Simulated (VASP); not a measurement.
Set up this calculation in VASP 6.6.1, as the native input.

```yaml
Task: single point
Functional: PBE
Potentials_or_basis: VASP PAW PBE potentials, release 64 (Ta_pv, N)
Cutoff: 600 eV
k_mesh: 24 × 24 × 24
Occupations: gaussian, width 0.15 eV
Spin: no spin polarisation
Dipole_correction: no
Further_INCAR_settings: ALGO = Normal; EDIFF = 1e-06; NBANDS = 15
```

The structure of TaN lies in POSCAR:

```
TaN
1.0
    0.0000000000      2.2086347780      2.2086347780
    2.2086347780      0.0000000000      2.2086347780
    2.2086347780      2.2086347780      0.0000000000
Ta N
1 1
Direct
    0.4984823614      0.4984823614      0.4984823614
    0.0196054461      0.0196054461      0.0196054461
```

This cell differs from its parent crystal: atoms displaced along a vibrational mode.

One way to write it, as run:

INCAR

```
ALGO = Normal
EDIFF = 1E-6
ENCUT = 600
GGA = PE
GGA_COMPAT = False
ISIF = 2
ISMEAR = 0
LASPH = True
LCHARG = False
LREAL = False
LWAVE = False
NBANDS = 15
NELM = 120
PREC = Accurate
SIGMA = 0.15
```

KPOINTS

```
k-points
0
Gamma
  24 24 24
```

Potentials or basis: VASP PAW PBE potentials, release 64 (Ta_pv, N).

The run is started by

```sh
$ cat potpaw_PBE.64/Ta_pv/POTCAR potpaw_PBE.64/N/POTCAR > POTCAR
$ mpirun -np 1 vasp_std > vasp.out
```

It gave:

```yaml
Pressure: 4.8 GPa
Largest_force: 1.297 eV/Å
Band_gap_on_the_k_mesh: zero (bands 8 and 9 overlap by 3.79 eV)
```

Caveat: the cell differs from its parent crystal (atoms displaced along a vibrational mode); the cell stands under pressure; spin-orbit coupling is left out, which moves the levels of the heavy elements; forces of over 1 eV/Å act on the atoms, so gaps and moduli don't describe the material at rest.

It took 5.2 min on 1 thread of Oxide Virtual Turin-like Processor, with other jobs on the host, peak memory 0.58 GiB.
